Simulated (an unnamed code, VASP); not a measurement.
One calculation of Pt, two programs

```xyz
1
Lattice="0.0000 1.9468 1.9468 1.9468 0.0000 1.9468 1.9468 1.9468 0.0000" Properties=species:S:1:pos:R:3 pbc="T T T"
Pt    0.0000    0.0000    0.0000
```

Alike in both runs: functional LDA; k mesh 18 × 18 × 18; occupations gaussian, width 0.1 eV; no spin polarisation.

The unnamed code relaxed the structure, and its values are those at the end. VASP's run is a single point on that final structure, the one shown.

|  | VASP | unnamed code |
| --- | --- | --- |
| version | VASP 6.6.1 | unnamed code |
| potentials or method | VASP PAW LDA potentials, release 64 (Pt) | scalar-relativistic, plane waves, PAW |
| plane-wave cutoff (eV) | 500 | 420 |
| valence electrons in the cell | 10 | 18 |

|  | VASP | unnamed code | unnamed code less VASP |
| --- | --- | --- | --- |
| gap on the k mesh at the Fermi level (eV) | none | none | - |
| pressure (GPa) | 0.8 | 0.0 | -0.81 |

The unnamed code warns that its potentials were made for another functional, while VASP's fit it. LDA's correlation is that of Perdew and Zunger in VASP and of Perdew and Wang (1992) in the unnamed code. A gap of «none» marks a metal or a gap that the smearing closes. VASP's potentials hold 10 valence electrons a cell and the unnamed code's 18, so a difference there can come from the potentials and not from the codes.

Spin-orbit coupling is off throughout.

Cost of the runs:

|  | unnamed code | VASP |
| --- | --- | --- |
| wall time | 5.1 s | not given |
| run on | 2 threads | 1 core |
| processor | AMD EPYC 7R13 (Zen 3) | Intel Xeon 8259CL |
| launch command | `dft run input.yaml --threads 2 --pin off --max-ram 22528MiB --backend cpu --events-out ev --progress --plain --runs-dir out` | `mpirun -np 1 vasp_std > vasp.out` |

Each run was timed once on a host shared with other jobs, which can slow it. The unnamed code's time covers its whole relaxation, of 6 steps. The unnamed code was a development build.
